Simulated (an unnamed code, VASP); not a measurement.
## LiH3O2: VASP beside the unnamed code

POSCAR

```
LiH3O2
1.0
    4.3257730113      0.0000000000      0.0000000000
   -2.1628865057      3.7462293187      0.0000000000
    0.0000000000      0.0000000000      2.7068330407
Li H O
1 3 2
Direct
    0.0000000000      0.0000000000      0.0000000000
    0.5000000000      0.0000000000      0.5000000000
    0.5000000000      0.5000000000      0.5000000000
    0.0000000000      0.5000000000      0.5000000000
    0.3333333333      0.6666666667      0.0000000000
    0.6666666667      0.3333333333      0.0000000000
```

INCAR.step1

```
SYSTEM = LiH3O2
PREC     = Accurate       ! precision mode
ENCUT    = 600            ! plane-wave cutoff, eV
ISMEAR   = 0              ! smearing method
SIGMA    = 0.1            ! smearing width, eV
LREAL    = .False.        ! projectors in reciprocal space
LASPH    = .True.         ! aspherical terms in the spheres
NELM     = 60             ! most SCF steps
GGA      = PE             ! functional
ALGO     = Normal         ! electronic algorithm
EDIFF    = 1E-4           ! SCF threshold, eV
LWAVE    = .True.         ! write WAVECAR
LCHARG   = .False.        ! write CHGCAR
```

Contents of INCAR.step2:

```
SYSTEM = LiH3O2
PREC     = Accurate       ! precision mode
ENCUT    = 600            ! plane-wave cutoff, eV
EDIFF    = 1E-6           ! SCF threshold, eV
ISMEAR   = 0              ! smearing method
SIGMA    = 0.1            ! smearing width, eV
LREAL    = .False.        ! projectors in reciprocal space
LASPH    = .True.         ! aspherical terms in the spheres
NELM     = 60             ! most SCF steps
ALGO     = Normal         ! electronic algorithm
ISIF     = 3              ! what is computed and relaxed
LWAVE    = .False.        ! write WAVECAR
LCHARG   = .False.        ! write CHGCAR
METAGGA  = R2SCAN         ! meta-GGA
LMIXTAU  = .True.       
IBRION   = 2              ! ionic algorithm
NSW      = 90             ! ionic steps
EDIFFG   = -0.04          ! ionic threshold
ISTART   = 1
```

File KPOINTS:

```
Automatic mesh
0
Gamma
  6 6 6
  0 0 0
```

Input for the unnamed code:

```yaml
crystal:
  lattice:
    - [4.3257730113, 0.0, 0.0]
    - [-2.1628865057, 3.7462293187, 0.0]
    - [0.0, 0.0, 2.7068330407]
  atoms:
    - { symbol: Li, position: [0.0, 0.0, 0.0] }
    - { symbol: H, position: [0.5, 0.0, 0.5] }
    - { symbol: H, position: [0.5, 0.5, 0.5] }
    - { symbol: H, position: [0.0, 0.5, 0.5] }
    - { symbol: O, position: [0.3333333333, 0.6666666667, 0.0] }
    - { symbol: O, position: [0.6666666667, 0.3333333333, 0.0] }
basis:
  ecutwfc: 500
kpoints:
  mp_grid: { grid: [6, 6, 6] }
hamiltonian:
  xc: r2scan
scf:
  occupations: { method: gaussian, width: 0.1 }
  lower_state_search: "off"
output:
  forces: true
  stress: true
  eigenvalues: true
relax:
  adjacent_minimum: "off"
  f_tol: 0.04
  max_steps: 70
  cell: { stress_tol: 0.4 }
```

Alike in both runs: task relaxation of cell and atoms; functional r2SCAN; k mesh 6 × 6 × 6; occupations gaussian, width 0.1 eV; no spin polarisation.

|  | VASP | unnamed code |
| --- | --- | --- |
| version | VASP 6.6.1 | unnamed code |
| potentials or method | VASP PAW PBE potentials, release 64 (Li_sv, H, O), cutoff 600 eV | scalar-relativistic, plane waves, PAW |
| valence electrons in the cell | 18 | 18 |

```csv
,VASP,unnamed code,unnamed code less VASP
"gap on the k mesh at the Fermi level, each at its own relaxed structure (eV)",none,none,-
relaxed volume (Å³/atom),5.64,5.66,+0.015
relaxed cell length with the largest relative difference (Å),2.342,2.346,+0.0043
```

VASP's potentials were made for PBE, not for r2SCAN. A gap of «none» marks a metal or a gap that the smearing closes.

The k mesh is coarse, so the values compare programs but aren't converged. Noted on VASP's run: the cutoff is short for stress, so the pressure is rough; the volume moved by over 15 %.

Run times:

- unnamed code: 22 s of wall time on 1 thread of an Intel Xeon Platinum 8259CL (Skylake/Cascade Lake), started by `dft run input.yaml --threads 1 --pin off --max-ram 2560MiB --backend cpu --events-out ev --progress --plain --runs-dir out`.

Each time is that of a single run on a shared host, so it is rough. The unnamed code's time covers its whole relaxation, of 7 steps. The unnamed code was a development build. These times show the scale of the cost.
